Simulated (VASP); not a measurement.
# LiNbO3 (R3c) in VASP: a series of runs

The runs below take LiNbO3 through single point, with PBEsol.

Program: VASP 6.6.1. These are calculated values, not measurements. Logs are shortened: lines on timing, memory, paths and dates and some standing lists are left out, and cuts for length are marked.

### Step 1. The cell of the first run

Symmetry: R3c, No. 161, trigonal system. Conventional cell: a = 5.134 Å, b = 5.134 Å, c = 13.827 Å, α = 90.00°, β = 90.00°, γ = 120.00°. Li (site symmetry 3) has 6 O at 2.06 to 2.16 Å within 2.7 Å. Nb (site symmetry 3) has 3 O at 1.72 Å within 2.3 Å. Within 2.3 Å of O (site symmetry 1) lie 1 Nb at 1.72 Å and 2 Li at 2.06 to 2.16 Å.

### Step 2. Single point, PBEsol (atoms moved along the polar distortion)

Input file INCAR:

```
SYSTEM = LiNbO3
PREC     = Accurate       ! precision mode
ENCUT    = 750            ! plane-wave cutoff, eV
EDIFF    = 1E-6           ! SCF threshold, eV
ISMEAR   = 0              ! smearing method
SIGMA    = 0.01           ! smearing width, eV
LREAL    = .FALSE.        ! projectors in reciprocal space
LASPH    = .TRUE.         ! aspherical terms in the spheres
NELM     = 120            ! most SCF steps
ALGO     = Normal         ! electronic algorithm
ISIF     = 2              ! what is computed and relaxed
LWAVE    = .FALSE.        ! write WAVECAR
LCHARG   = .FALSE.        ! write CHGCAR
GGA      = PS             ! functional
NBANDS   = 45             ! bands
GGA_COMPAT= .FALSE.
```

Input file KPOINTS:

```
regular mesh
0
G
  6 6 6
  0 0 0
```

Input file POSCAR:

```
LiNbO3
1.0
    2.5670908801      1.4821106090      4.6088339257
   -2.5670908801      1.4821106090      4.6088339257
    0.0000000000     -2.9642212230      4.6088339241
Li Nb O
2 2 6
Direct
    0.7125700974      0.7125700974      0.7125700974
    0.2125700974      0.2125700974      0.2125700974
    0.9803696663      0.9803696663      0.9803696663
    0.4803696663      0.4803696663      0.4803696663
    0.2780256599      0.6377767227      0.9194428538
    0.6377767227      0.9194428538      0.2780256599
    0.9194428538      0.2780256599      0.6377767227
    0.4194428538      0.1377767227      0.7780256599
    0.7780256599      0.4194428538      0.1377767227
    0.1377767227      0.7780256599      0.4194428538
```

Potentials or basis: VASP PAW PBE potentials, release 64 (Li_sv, Nb_sv, O).

Launch:

```sh
$ cat potpaw_PBE.64/Li_sv/POTCAR potpaw_PBE.64/Nb_sv/POTCAR potpaw_PBE.64/O/POTCAR > POTCAR
$ mpirun -np 1 vasp_std > vasp.out
```

OUTCAR:

```text
SYSTEM = LiNbO3
   PREC = Accurate
   ENCUT = 750
   EDIFF = 1E-6
   ISMEAR = 0
   LREAL = .FALSE.
   LASPH = .TRUE.
   NELM = 120
   ISIF = 2
   GGA = PS

 ion  position               nearest neighbor table
   1  0.713  0.713  0.713-   8 2.06  10 2.06   9 2.06   7 2.16   5 2.16   6 2.16
   2  0.213  0.213  0.213-   6 2.06   5 2.06   7 2.06   9 2.16  10 2.16   8 2.16
   3  0.980  0.980  0.980-   5 1.72   6 1.72   7 1.72   9 2.45   8 2.45  10 2.45
   4  0.480  0.480  0.480-  10 1.72   8 1.72   9 1.72   7 2.45   6 2.45   5 2.45
   5  0.278  0.638  0.919-   3 1.72   2 2.06   1 2.16   4 2.45
   6  0.638  0.919  0.278-   3 1.72   2 2.06   1 2.16   4 2.45
   7  0.919  0.278  0.638-   3 1.72   2 2.06   1 2.16   4 2.45
   8  0.419  0.138  0.778-   4 1.72   1 2.06   2 2.16   3 2.45
   9  0.778  0.419  0.138-   4 1.72   1 2.06   2 2.16   3 2.45
  10  0.138  0.778  0.419-   4 1.72   1 2.06   2 2.16   3 2.45

  LATTYP: Found a trigonal (rhomboedric) cell.
 ALAT       =     5.4797771486
 COS(alpha) =     0.5610786671

  Lattice vectors:

 A1 = (   2.5670908801,   1.4821106090,   4.6088339257)
 A2 = (  -2.5670908801,   1.4821106090,   4.6088339257)
 A3 = (   0.0000000000,  -2.9642212230,   4.6088339241)

Analysis of symmetry for initial positions (statically):
=====================================================================
 Subroutine PRICEL returns:
 Original cell was already a primitive cell.

 Routine SETGRP: Setting up the symmetry group for a
 trigonal (rhombohedral) supercell.

 Subroutine GETGRP returns: Found  6 space group operations
 (whereof  3 operations were pure point group operations)
 out of a pool of 12 trial point group operations.

The static configuration has the point symmetry C_3 .
 The point group associated with its full space group is C_3v.

Analysis of symmetry for dynamics (positions and initial velocities):
=====================================================================
 Subroutine PRICEL returns:
 Original cell was already a primitive cell.

 Routine SETGRP: Setting up the symmetry group for a
 trigonal (rhombohedral) supercell.

 Subroutine GETGRP returns: Found  6 space group operations
 (whereof  3 operations were pure point group operations)
 out of a pool of 12 trial point group operations.

The dynamic configuration has the point symmetry C_3 .
 The point group associated with its full space group is C_3v.

 Subroutine INISYM returns: Found  6 space group operations
 (whereof  3 operations are pure point group operations),
 and found     1 'primitive' translations

----------------------------------------------------------------------------------------

                                     Primitive cell

  volume of cell :     105.2117

  direct lattice vectors                    reciprocal lattice vectors
     2.567090880  1.482110609  4.608833926     0.194773003  0.112452246  0.072324874
    -2.567090880  1.482110609  4.608833926    -0.194773003  0.112452246  0.072324874
     0.000000000 -2.964221223  4.608833924     0.000000000 -0.224904492  0.072324874

  length of vectors
     5.479777149  5.479777149  5.479777149     0.236247577  0.236247577  0.236247577

  position of ions in fractional coordinates (direct lattice)
     0.712570097  0.712570097  0.712570097
     0.212570097  0.212570097  0.212570097
     0.980369666  0.980369666  0.980369666
     0.480369666  0.480369666  0.480369666
     0.278025660  0.637776723  0.919442854
     0.637776723  0.919442854  0.278025660
     0.919442854  0.278025660  0.637776723
     0.419442854  0.137776723  0.778025660
     0.778025660  0.419442854  0.137776723
     0.137776723  0.778025660  0.419442854

  ion indices of the primitive-cell ions
   primitive index   ion index
                 1           1
                 2           2
                 3           3
                 4           4
                 5           5
                 6           6
                 7           7
                 8           8
                 9           9
                10          10

----------------------------------------------------------------------------------------

 KPOINTS: regular mesh

Automatic generation of k-mesh.
 Grid dimensions read from file:
 generate k-points for:    6    6    6

 Generating k-lattice:

  Cartesian coordinates                     Fractional coordinates (reciprocal lattice)
     0.032462167  0.018742041  0.012054146     0.166666667  0.000000000  0.000000000
    -0.032462167  0.018742041  0.012054146     0.000000000  0.166666667  0.000000000
     0.000000000 -0.037484082  0.012054146     0.000000000  0.000000000  0.166666667

  Length of vectors
     0.039374596  0.039374596  0.039374596

  Shift w.r.t. Gamma in fractional coordinates (k-lattice)
     0.000000000  0.000000000  0.000000000

 Subroutine IBZKPT returns following result:
 ===========================================

 Found     32 irreducible k-points:

 Following reciprocal coordinates:
            Coordinates               Weight
  0.000000  0.000000  0.000000      1.000000
  0.166667 -0.000000  0.000000      6.000000
  0.333333 -0.000000 -0.000000      6.000000
  0.500000 -0.000000 -0.000000      3.000000
  0.166667  0.166667 -0.000000      6.000000
  0.333333  0.166667 -0.000000     12.000000
[... 16 lines left out ...]
  0.500000  0.500000  0.166667      6.000000
 -0.333333  0.500000  0.166667     12.000000
 [... further k-points ...]
   k-points           NKPTS =     32   k-points in BZ     NKDIM =     32   number of bands    NBANDS=     45
   number of dos      NEDOS =    301   number of ions     NIONS =     10
   total plane-waves  NPLWV = 125000
   dimension x,y,z NGX =    50 NGY =   50 NGZ =   50
   dimension x,y,z NGXF=   100 NGYF=  100 NGZF=  100
   ions per type =               2   2   6
   NGX,Y,Z   is equivalent  to a cutoff of  15.17, 15.17, 15.17 a.u.
   NGXF,Y,Z  is equivalent  to a cutoff of  30.34, 30.34, 30.34 a.u.
 SYSTEM =  LiNbO3
   PREC   = accura    normal or accurate (medium, high low for compatibility)
   ISTART =      0    job   : 0-new  1-cont  2-samecut
   ICHARG =      2    charge: 1-file 2-atom 10-const
   ISPIN  =      1    spin polarized calculation?
   LNONCOLLINEAR =      F non collinear calculations
   LSORBIT =      F    spin-orbit coupling
   LASPH  =      T    aspherical Exc in radial PAW
   ENCUT  =  750.0 eV  55.12 Ry    7.42 a.u.  12.24 12.24 12.24*2*pi/ulx,y,z
   NELM   =    120;   NELMIN=  2; NELMDL= -5     # of ELM steps
   EDIFF  = 0.1E-05   stopping-criterion for ELM
   LREAL  =      F    real-space projection
   EDIFFG = 0.1E-04   stopping-criterion for IOM
   NSW    =      0    number of steps for IOM
   IBRION =     -1    ionic relax: 0-MD 1-quasi-New 2-CG
   NFREE  =      0    steps in history (QN), initial steepest desc. (CG)
   ISIF   =      2    stress and relaxation
   ISYM   =      2    0-nonsym 1-usesym 2-fastsym
   POTIM  = 0.5000    time-step for ionic-motion
   TEBEG  =    0.0;   TEEND  =   0.0 temperature during run
   PSTRESS=    0.0 pullay stress
   NELECT =      68.0000    total number of electrons
   NUPDOWN=      -1.0000    fix difference up-down
   EMIN   =  10.00;   EMAX   =-10.00  energy-range for DOS
   EFERMI =   0.00;   METHOD = LEGACY
   ISMEAR =     0;   SIGMA  =   0.01  broadening in eV -4-tet -1-fermi 0-gaus
   EFERMI_NEDOS =   21; number of points for ismear=-14 and -15
   IALGO  =     38    algorithm
   IMIX   =      4    mixing-type and parameters
     AMIX     =   0.40;   BMIX     =  1.00
     AMIX_MAG =   1.60;   BMIX_MAG =  1.00
  volume/ion in A,a.u.               =      10.52        71.00
  Fermi-wavevector in a.u.,A,eV,Ry     =   1.415434  2.674783 27.258654  2.003455
  Thomas-Fermi vector in A             =   2.536873
   LORBIT       =      0    0 simple, 1 ext, 2 COOP (PROOUT), +10 PAW based schemes
   GGA     = PS    functional components
   LHFCALC =     F    Hartree Fock is set to
   AEXX    =    0.0000 exact exchange contribution
   IVDW    =     0    specifies the selected vdW correction
   LEPSILON=     F    determine dielectric tensor
   LRPA    =     F    only Hartree local field effects (RPA)
 non-spin polarized calculation
 Gauss-broadening in eV      SIGMA  =   0.01
  energy-cutoff  :      750.00
  volume of cell :      105.21
 maximum number of plane-waves:      4935
 NGX is ok and might be reduce to    50

 number of electron      68.0000003 magnetization

 Free energy of the ion-electron system (eV)
  ---------------------------------------------------
  ext. energy  EPLUGINS =         0.00000000
  ---------------------------------------------------
  free energy    TOTEN  =       -80.43175014 eV

  energy without entropy =      -80.43175014  energy(sigma->0) =      -80.43175014

 E-fermi :   3.3157     XC(G=0): -11.0580

 val. band max:        3.2610464104   @ k =  -0.3333   0.3333   0.3333
 cond. band min:       7.8402938826   @ k =   0.1667  -0.0000   0.0000
 fundamental gap:      4.5792474722
 Fermi energy:         3.3157313059

 k-point     1 :       0.0000    0.0000    0.0000
  band No.  band energies     occupation
      1     -49.8100      2.00000
      2     -49.7952      2.00000
      3     -38.1717      2.00000
      4     -38.1683      2.00000
      5     -26.7366      2.00000
      6     -26.7366      2.00000
[... 37 lines left out ...]
     44      12.6626      0.00000
     45      12.6626      0.00000

 k-point     2 :       0.1667   -0.0000    0.0000
  band No.  band energies     occupation
      1     -49.8090      2.00000
      2     -49.7961      2.00000
      3     -38.1715      2.00000
      4     -38.1685      2.00000
      5     -26.7306      2.00000
      6     -26.7293      2.00000
[... 1048 lines left out ...]
 k-point    24 :      -0.3333    0.5000    0.1667
  band No.  band energies     occupation
      1     -49.8037      2.00000
      2     -49.8013      2.00000
      3     -38.1704      2.00000
      4     -38.1698      2.00000
      5     -26.7377      2.00000
      6     -26.7242      2.00000
[... 37 lines left out ...]
     44      12.5988      0.00000
     45      13.8239      0.00000

 [... further k-points ...]

------------------------ aborting loop because EDIFF is reached ----------------------------------------

  FORCE on cell =-STRESS in cart. coord.  units (eV):
  Direction    XX          YY          ZZ          XY          YZ          ZX
  --------------------------------------------------------------------------------------
  -------------------------------------------------------------------------------------
  Total       21.2476103     21.2476103      3.1707623     -0.0000000      0.0000000     -0.0000000
  in kB      323.5612505    323.5612505     48.2847628     -0.0000000      0.0000001     -0.0000000
  external PRESSURE =     231.8024212 kB  Pullay stress =       0.0000000 kB

 VOLUME and BASIS-vectors are now :
 -----------------------------------------------------------------------------
  energy-cutoff  :      750.00
  volume of cell :      105.21
      direct lattice vectors                 reciprocal lattice vectors
     2.567090880  1.482110609  4.608833926     0.194773003  0.112452246  0.072324874
    -2.567090880  1.482110609  4.608833926    -0.194773003  0.112452246  0.072324874
     0.000000000 -2.964221223  4.608833924     0.000000000 -0.224904492  0.072324874

 POSITION                                       TOTAL-FORCE (eV/Angst)
 -----------------------------------------------------------------------------------
      0.00000     -0.00000      9.85235         0.000000      0.000000     -0.029182
      0.00000     -0.00000      2.93910         0.000000      0.000000     -0.029182
      0.00000     -0.00000     13.55508         0.000000     -0.000000      7.229902
      0.00000     -0.00000      6.64183         0.000000     -0.000000      7.229902
     -0.92351     -1.36811      8.45834         4.770091      0.651953     -2.400240
     -0.72306      1.48384      8.45834        -1.820437     -4.456996     -2.400240
      1.64658     -0.11573      8.45834        -2.949654      3.805043     -2.400240
      0.72306     -1.48038      6.15392         1.820437     -4.456996     -2.400240
      0.92051      1.36638      6.15392         2.949654      3.805043     -2.400240
     -1.64358      0.11400      6.15392        -4.770091      0.651953     -2.400240
 -----------------------------------------------------------------------------------
    total drift:                               -0.000000     -0.000000      0.001448

  FREE ENERGIE OF THE ION-ELECTRON SYSTEM (eV)
  ---------------------------------------------------
  free  energy   TOTEN  =       -80.4317501432 eV

  energy  without entropy=      -80.4317501432  energy(sigma->0) =      -80.43175014
```

Run time: 7 min. Hardware: 1 thread of Oxide Virtual Turin-like, shared host; peak memory 0.43 GiB.

What came out:

- Free energy: -80.4318 eV
- Pressure: 23.2 GPa
- Largest force: 7.230 eV/Å
- Band gap on the k mesh: 4.58 eV (least direct gap 4.61 eV)

Forces in eV/Å, atoms in the order of the input:
```
Li   0.000  0.000 -0.029
Li   0.000  0.000 -0.029
Nb   0.000  0.000  7.230
Nb   0.000  0.000  7.230
O    4.770  0.652 -2.400
O   -1.820 -4.457 -2.400
O   -2.950  3.805 -2.400
O    1.820 -4.457 -2.400
O    2.950  3.805 -2.400
O   -4.770  0.652 -2.400
```

Levels at points of the mesh, in eV from the valence-band top:
| k point | band 30 | band 31 | band 32 | band 33 | band 34 | band 35 | band 36 | band 37 | band 38 | band 39 |
| --- | --- | --- | --- | --- | --- | --- | --- | --- | --- | --- |
| (0.00, 0.00, 0.00) | -1.04 | -1.04 | -0.08 | -0.08 | -0.03 | 4.60 | 5.47 | 5.48 | 5.48 | 6.77 |
| (0.50, 0.00, 0.00) | -0.74 | -0.29 | -0.29 | -0.09 | -0.09 | 4.90 | 4.90 | 5.85 | 5.85 | 6.02 |
| (0.50, 0.50, 0.00) | -0.83 | -0.51 | -0.51 | -0.16 | -0.13 | 5.00 | 5.23 | 5.50 | 6.28 | 6.32 |
| (0.50, 0.50, 0.50) | -0.74 | -0.57 | -0.57 | -0.57 | -0.57 | 5.42 | 5.42 | 6.09 | 6.09 | 6.09 |

Caveat: the cell differs from its parent crystal (atoms moved along the polar distortion); the stress differs along the axes, from 5 to 32 GPa; the PAW data sets were made with another functional, which shifts forces and pressure a little. A k mesh can miss the band edges.

(Continued in part 2 of 2.)
